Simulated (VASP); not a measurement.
Sc7VN8: single point with PBEsol

The system is Sc7VN8.

```
Sc V N
1.0
    -4.40405    4.40405    0.00000
    -4.40405    0.00000    4.40405
     0.00000    4.40405    4.40405
Sc V N
7 1 8
Direct
  0.00000 0.00000 0.00000
  0.50000 0.00000 0.00000
  0.00000 0.50000 0.00000
  0.00000 0.00000 0.50000
  0.50000 0.50000 0.00000
  0.50000 0.00000 0.50000
  0.00000 0.50000 0.50000
  0.50000 0.50000 0.50000
  0.75000 0.75000 0.75000
  0.25783 0.74217 0.74217
  0.74217 0.25783 0.74217
  0.74217 0.74217 0.25783
  0.25783 0.25783 0.74217
  0.25783 0.74217 0.25783
  0.74217 0.25783 0.25783
  0.25000 0.25000 0.25000
```

| Property | Result |
| --- | --- |
| Program | VASP 6.6.1 |
| Task | single point |
| Functional | PBEsol |
| Potentials or basis | VASP PAW PBE potentials, release 64 (Sc_sv, V_sv, N) |
| Cutoff | 520 eV |
| k mesh | 8 × 8 × 8 |
| Occupations | gaussian, width 0.1 eV |
| Spin | no spin polarisation |

- Pressure: 1.0 GPa
- Largest force: 0.012 eV/Å
- Band gap on the k mesh: zero (bands 65 and 66 overlap by 1.20 eV)

Forces on the atoms (eV/Å):
```
Sc   0.000  0.000  0.000
Sc   0.000  0.000  0.000
Sc   0.000  0.000  0.000
Sc   0.000  0.000  0.000
Sc   0.000  0.000  0.000
Sc   0.000  0.000  0.000
Sc   0.000  0.000  0.000
V    0.000  0.000  0.000
N    0.000  0.000  0.000
N    0.000  0.000 -0.012
N    0.000 -0.012  0.000
N    0.012  0.000  0.000
N   -0.012  0.000  0.000
N    0.000  0.012  0.000
N    0.000  0.000  0.012
N    0.000  0.000  0.000
```

Levels at points of the mesh, in eV from the Fermi level:
```
           k point  band 63  band 64  band 65  band 66  band 67  band 68
(0.00, 0.00, 0.00)    -1.38    -1.38    -0.81    -0.81    -0.81     0.84
(0.50, 0.00, 0.00)    -2.54    -2.54     0.13     0.33     0.33     1.48
(0.50, 0.50, 0.00)    -1.73    -1.73    -0.77     0.22     0.76     0.76
```

Run time: 27 min on 1 thread of Intel(R) Xeon(R) Platinum 8259CL CPU @ 2.50GHz (Skylake/Cascade Lake), with other jobs on the host, peak memory 0.47 GiB.

Caveat: the PAW data sets were made with another functional, which shifts forces and pressure a little; the run has no spin polarisation. With open d or f shells a metallic result of PBEsol can be an artefact of self-interaction; +U or a hybrid may open a gap.
